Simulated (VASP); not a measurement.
KTaO3:

```
CELL_PARAMETERS angstrom
3.98830 0.00000 0.00000
0.00000 3.98830 0.00000
0.00000 0.00000 3.98830
ATOMIC_POSITIONS crystal
K 0.50000 0.50000 0.50000
Ta 0.00000 0.00000 0.00000
O 0.50000 0.00000 0.00000
O 0.00000 0.50000 0.00000
O 0.00000 0.00000 0.50000
```

```yaml
Program: VASP 6.6.1
Task: relaxation of cell and atoms
Functional: revPBE
Potentials_or_basis: VASP PAW PBE potentials, release 64 (K_sv, Ta_pv, O)
Cutoff: 600 eV
k_mesh: 7 × 7 × 7
Occupations: gaussian, width 0.02 eV
Spin: no spin polarisation
```

At the start: pressure 9.1 GPa; volume 12.69 Å³/atom.

Q: How do energy, volume and symmetry change on relaxing?

A: Over 3 steps the energy falls by 16.2 meV/atom and the volume is 13.29 Å³/atom (+4.8 %); space group Pm-3m (No. 221, to 0.1 Å) before and after.

Step by step:
```
step  energy change (eV)  largest force (eV/Å)  pressure (GPa)  volume (Å³)
   1              0.0000                0.0000            9.09        63.44
   2              0.0312                0.0000           -8.84        70.28
   3             -0.0810                0.0000           -0.09        66.46
```

Final structure:
```
CELL_PARAMETERS angstrom
4.05053 0.00000 0.00000
0.00000 4.05053 0.00000
0.00000 0.00000 4.05053
ATOMIC_POSITIONS crystal
K 0.50000 0.50000 0.50000
Ta 0.00000 0.00000 0.00000
O 0.50000 0.00000 0.00000
O 0.00000 0.50000 0.00000
O 0.00000 0.00000 0.50000
```

Caveat: the PAW data sets were made with another functional, which shifts forces and pressure a little.

Timing: the revPBE cell relaxation behind this (5 atoms in its input) took 86 s of wall time on one MPI rank of Intel Xeon 8481C. Command: `mpirun -np 1 vasp_std > vasp.out`. The host was shared with other jobs, which can slow a run.
